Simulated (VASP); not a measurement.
IrO2: single point with PBE+U

The system is IrO2.

```
CELL_PARAMETERS angstrom
4.49800 0.00000 0.00000
0.00000 4.49800 0.00000
0.00000 0.00000 3.15400
ATOMIC_POSITIONS crystal
Ir 0.00000 0.00000 0.00000
Ir 0.50000 0.50000 0.50000
O 0.30700 0.30700 0.00000
O 0.69300 0.69300 0.00000
O 0.80700 0.19300 0.50000
O 0.19300 0.80700 0.50000
```

```yaml
Program: VASP 6.6.1
Task: single point
Functional: PBE
Potentials_or_basis: VASP PAW PBE potentials, release 64 (Ir, O)
Cutoff: 600 eV
k_mesh: 5 × 5 × 7
Occupations: fermi-dirac, width 0.1 eV
Spin: collinear spin
Starting_moments: "[1.0, -1.0, 0.0, 0.0, 0.0, 0.0] μB"
Hubbard_terms: Ir d U = 0.8 eV
```

The pressure is 8.3 GPa and the largest force is 0.223 eV/Å. The band gap on the k mesh is zero (filled and empty bands overlap), the net moment is 0.00 μB per cell and the valence electrons inside the program's atomic spheres are Ir 8.39; O 5.01.

Forces in eV/Å, atoms in the order of the input:
```
Ir   0.000  0.000  0.000
Ir   0.000  0.000  0.000
O    0.158  0.158  0.000
O   -0.158 -0.158  0.000
O    0.158 -0.158  0.000
O   -0.158  0.158  0.000
```

Stress tensor (GPa, compression positive):
```
8.06 0.00 0.00
0.00 8.06 0.00
0.00 0.00 8.69
```

Levels at points of the mesh, in eV from the Fermi level:
Spin up:
```tsv
k point	band 19	band 20	band 21	band 22	band 23	band 24
(0.00, 0.00, 0.00)	-2.45	-2.36	-2.21	0.90	1.24	4.24
```
Spin down:
```
           k point  band 19  band 20  band 21  band 22  band 23  band 24
(0.00, 0.00, 0.00)    -2.45    -2.36    -2.21     0.90     1.24     4.24
```

Eigenvalues of the final occupation matrices:
```csv
site,spin,trace,eigenvalues
site 1 d,1,3.50,0.47 0.51 0.76 0.84 0.92
site 1 d,2,3.50,0.47 0.51 0.76 0.84 0.92
site 2 d,1,3.50,0.47 0.51 0.76 0.84 0.92
site 2 d,2,3.50,0.47 0.51 0.76 0.84 0.92
```

Wall time 3.5 min on 1 thread of Oxide Virtual Turin-like Processor, on a shared host, peak memory 0.23 GiB.

Caveat: the cell stands under pressure; spin-orbit coupling is left out, which moves the levels of the heavy elements.
